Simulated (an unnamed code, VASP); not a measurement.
# Si5Ge in VASP and in the unnamed code

Contents of INCAR:

```
ALGO = Normal
EDIFF = 1E-7
ENCUT = 520
GGA = PE
ISIF = 2
ISMEAR = -1
LASPH = True
LCHARG = True
LELF = True
LREAL = False
LVHAR = True
LWAVE = False
NBANDS = 26
NELM = 60
PREC = Accurate
SIGMA = 0.02
```

KPOINTS

```
k-points
0
Gamma
  12 12 4
```

The input POSCAR:

```
Si5Ge
1.0
    3.8731228747      0.0000000000      0.0000000000
   -1.9365614373      3.3542228015      0.0000000000
    0.0000000000      0.0000000000      9.4848246374
Si Ge
5 1
Direct
    0.0000000000      0.0000000000     -0.0032504489
    0.6666666667      0.3333333333      0.6665279476
    0.3333333333      0.6666666667      0.3366787532
    0.6666666667      0.3333333333      0.9153029420
    0.3333333333      0.6666666667      0.5846298178
    0.0000000000      0.0000000000      0.2501109882
```

Input for the unnamed code:

```yaml
crystal:
  lattice:
    - [3.8731228747, 0.0, 0.0]
    - [-1.9365614373, 3.3542228015, 0.0]
    - [0.0, 0.0, 9.4848246374]
  atoms:
    - { symbol: Si, position: [0.0, 0.0, -0.0032504489] }
    - { symbol: Si, position: [0.6666666667, 0.3333333333, 0.6665279476] }
    - { symbol: Si, position: [0.3333333333, 0.6666666667, 0.3366787532] }
    - { symbol: Si, position: [0.6666666667, 0.3333333333, 0.915302942] }
    - { symbol: Si, position: [0.3333333333, 0.6666666667, 0.5846298178] }
    - { symbol: Ge, position: [0.0, 0.0, 0.2501109882] }
kpoints:
  mp_grid: { grid: [12, 12, 4] }
  band_path:
    path:
      - [[0.0, 0.0, 0.0], [0.5, 5.099461123998e-17, -4.597836858048e-18], [0.3333333333333, 0.3333333333333, -3.065224572032e-18], [0.0, 0.0, 0.0], [5.803257424391e-35, -4.906567980836e-35, 0.5], [0.5, 5.118627160049e-17, 0.5], [0.3333333333333, 0.3333333333333, 0.5], [5.803257424391e-35, -4.906567980836e-35, 0.5]]
      - [[0.5, 5.118627160049e-17, 0.5], [0.5, 5.099461123998e-17, -4.597836858048e-18]]
      - [[0.3333333333333, 0.3333333333333, 0.5], [0.3333333333333, 0.3333333333333, -3.065224572032e-18]]
    npoints: 10
hamiltonian:
  xc: pbe
scf:
  occupations: { method: fermi_dirac, width: 0.02 }
  n_extra_bands: 5
output:
  forces: true
  stress: true
  eigenvalues: true
  write_density: true
  write_potential: true
  elf: true
  volumetric_format: npy
```

Alike in both runs: task single point; functional PBE; k mesh 12 × 12 × 4; occupations fermi-dirac, width 0.02 eV; no spin polarisation.

```csv
,VASP,unnamed code
version,VASP 6.6.1,unnamed code
potentials or method,"VASP PAW PBE potentials, release 64 (Si, Ge_d)","plane waves, PAW"
plane-wave cutoff (eV),520,420
valence electrons in the cell,34,34
```

The unnamed code gave:

| Property | Result |
| --- | --- |
| pressure (GPa) | 1.7 |
| rms of the force components (eV/Å) | 0.026 |

Q: What did VASP give for the same quantities?

A: Pressure (GPa): 1.6; rms of the force components (eV/Å): 0.025.

Atom by atom the forces differ by 0.001 eV/Å (rms over components).

Cost of the runs:

|  | VASP | unnamed code |
| --- | --- | --- |
| wall time | not given | 15 s |
| run on | 1 core | 4 threads |
| processor | Intel Xeon 6975P-C (Granite Rapids) | Arm Neoverse N1 |
| launch command | `mpirun -np 1 vasp_std > vasp.out` | `dft run input.yaml --threads 4 --pin off --max-ram 6451MiB --backend cpu --events-out ev --progress --plain --runs-dir out` |

Each run was timed once on a host shared with other jobs, which can slow it. A time includes anything else that the run computed. The unnamed code was a development build.
